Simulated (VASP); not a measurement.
Runs of VASP 6.6.1 on BPd4. The structure is that of space group P6/mmm (No. 191), or close to it. The cells are those of the table. The cell was generated, and may not be a known phase.

```tsv
task	cell	k mesh	cutoff (eV)	gap on the mesh (eV)	pressure (GPa)	relaxed volume (Å³/atom)
single point	a = 5.016, b = 5.016, c = 3.402 Å, angles 90.0, 90.0, 120.0°, 5 atoms	6 × 6 × 6	520	none	25.0	-
relaxation of cell and atoms	relaxed from a = 5.016, b = 5.016, c = 3.402 Å, angles 90.0, 90.0, 120.0°, 5 atoms	6 × 6 × 6	600	none	0.1	(a)
relaxation of cell and atoms	relaxed from a = 5.035, b = 5.035, c = 3.940 Å, angles 90.0, 90.0, 120.0°, 5 atoms	12 × 12 × 10	600	none	0.0	17.29
single point	a = 5.037, b = 5.037, c = 3.938 Å, angles 90.0, 90.0, 120.0°, 5 atoms	12 × 12 × 10	520	none	-0.1	-
single point	a = 5.035, b = 5.035, c = 3.940 Å, angles 90.0, 90.0, 120.0°, 5 atoms	6 × 6 × 6	520	none	-0.1	-
```

Alike in all rows: level PBE; potentials or basis VASP PAW PBE potentials, release 64 (B, Pd); no spin polarisation; smearing gaussian 0.1 eV.

Q: Estimate the missing entries.

A: (a) 17.27.

Caveats: the stress differs along the axes, from 9 to 57 GPa (at least some runs); the volume moved by over 15 % at a fixed basis, so the end points are rough (at least some runs).

A k mesh can miss the band edges, and the runs leave out spin-orbit coupling on Pd.

A gap of «none» marks levels without a gap at the run's occupations.

Wall times with 5 atoms in the input: PBE single point (3 runs), 82 s to 6.6 min each; PBE cell relaxation (2 runs), 8.8 to 11 min each. They ran on one MPI rank of Intel Xeon Platinum 8375C (Ice Lake). Launch command: `mpirun -np 1 vasp_std > vasp.out`. The times give a sense of scale, and aren't a controlled comparison. The hosts were shared, so the times are rough.
